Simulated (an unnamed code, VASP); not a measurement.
# One calculation of Si2Mo, two programs

The input POSCAR:

```
Si2Mo
1.0
    4.7913780000      0.0000000000      0.0000000000
   -2.3956890000      4.1494600000      0.0000000000
    0.0000000000      0.0000000000      6.6742030000
Mo Si
3 6
Direct
    0.5000000000      0.5000000000      0.1667000000
    0.0000000000      0.5000000000      0.8333700000
    0.5000000000      0.0000000000      0.5000300000
    0.8382000000      0.1618000000      0.1667000000
    0.6764000000      0.8382000000      0.8333700000
    0.8382000000      0.6764000000      0.5000300000
    0.1618000000      0.8382000000      0.1667000000
    0.3236000000      0.1618000000      0.8333700000
    0.1618000000      0.3236000000      0.5000300000
```

INCAR.step1

```
  PREC = Accurate
  ENCUT = 520
  ISMEAR = -1
  SIGMA = 0.1
  LREAL = F
  LASPH = T
  NELM = 100
  NBANDS = 43
  GGA = PE
  ALGO = Normal
  EDIFF = 1E-4
  LWAVE = T
  LCHARG = F
```

File INCAR.step2:

```
  PREC = Accurate
  ENCUT = 520
  EDIFF = 1E-6
  ISMEAR = -1
  SIGMA = 0.1
  LREAL = F
  LASPH = T
  NELM = 100
  ALGO = Normal
  ISIF = 2
  LWAVE = F
  LCHARG = F
  METAGGA = R2SCAN
  LMIXTAU = T
  NBANDS = 43
  ISTART = 1
```

The input KPOINTS:

```
regular mesh
0
Gamma
  8 8 5
```

Input for the unnamed code:

```yaml
crystal:
  lattice:
    - [4.791378, 0.0, 0.0]
    - [-2.395689, 4.14946, 0.0]
    - [0.0, 0.0, 6.674203]
  atoms:
    - { symbol: Mo, position: [0.5, 0.5, 0.1667] }
    - { symbol: Mo, position: [0.0, 0.5, 0.83337] }
    - { symbol: Mo, position: [0.5, 0.0, 0.50003] }
    - { symbol: Si, position: [0.8382, 0.1618, 0.1667] }
    - { symbol: Si, position: [0.6764, 0.8382, 0.83337] }
    - { symbol: Si, position: [0.8382, 0.6764, 0.50003] }
    - { symbol: Si, position: [0.1618, 0.8382, 0.1667] }
    - { symbol: Si, position: [0.3236, 0.1618, 0.83337] }
    - { symbol: Si, position: [0.1618, 0.3236, 0.50003] }
  symmetry: { tolerance: 0.0003 }
kpoints:
  mp_grid: { grid: [8, 8, 5], shift: [0, 0, 0] }
  band_path:
    path:
      - [0.0, 0.0, 0.0]
      - [0.5, 0.0, 0.0]
      - [0.33333333, 0.33333333, 0.0]
      - [0.0, 0.0, 0.0]
      - [0.0, 0.0, 0.5]
      - [0.5, 0.0, 0.5]
      - [0.33333333, 0.33333333, 0.5]
      - [0.0, 0.0, 0.5]
      - [0.5, 0.0, 0.5]
      - [0.5, 0.0, 0.0]
      - [0.33333333, 0.33333333, 0.5]
    npoints: 6
magnetization:
  spin_polarized: false
scf:
  occupations: { method: fermi_dirac }
  lower_state_search: "off"
  max_iter: 200
hamiltonian:
  pseudopotentials: { kind: paw }
  xc: r2scan
basis:
  ecutwfc: 500
  fft_grid_basis: typed
output:
  forces: true
  stress: true
  eigenvalues: true
  bader: true
  populations: true
  elf: true
  write_potential: true
  volumetric_format: npy
  dos:
    e_range: [-12, 8]
    de: 0.05
    projected: { site_lists: { Mo: [Mo], Si: [Si] } }
checkpoint:
  read: saved_state
```

Alike in both runs: task single point; functional r2SCAN; k mesh 8 × 8 × 5; no spin polarisation.

```csv
,VASP,unnamed code
version,VASP 6.6.1,unnamed code
potentials or method,"VASP PAW PBE potentials, release 64 (Mo_sv, Si)",PAW plane waves
plane-wave cutoff (eV),520,500
occupations,"fermi-dirac, width 0.1 eV",fermi-dirac
valence electrons in the cell,66,66
```

```tsv
	VASP	unnamed code	unnamed code less VASP
pressure (GPa)	-17.3	-17.6	-0.25
traceless stress, the component that is largest in VASP (GPa)	2.47	2.49	+0.021
rms of the force components (eV/Å)	0.090	0.093	+0.0026
```

VASP's potentials were made for PBE, not for r2SCAN. Atom by atom the forces differ by 0.003 eV/Å (rms over components). The unnamed code's warnings: structure snapped to symmetry.
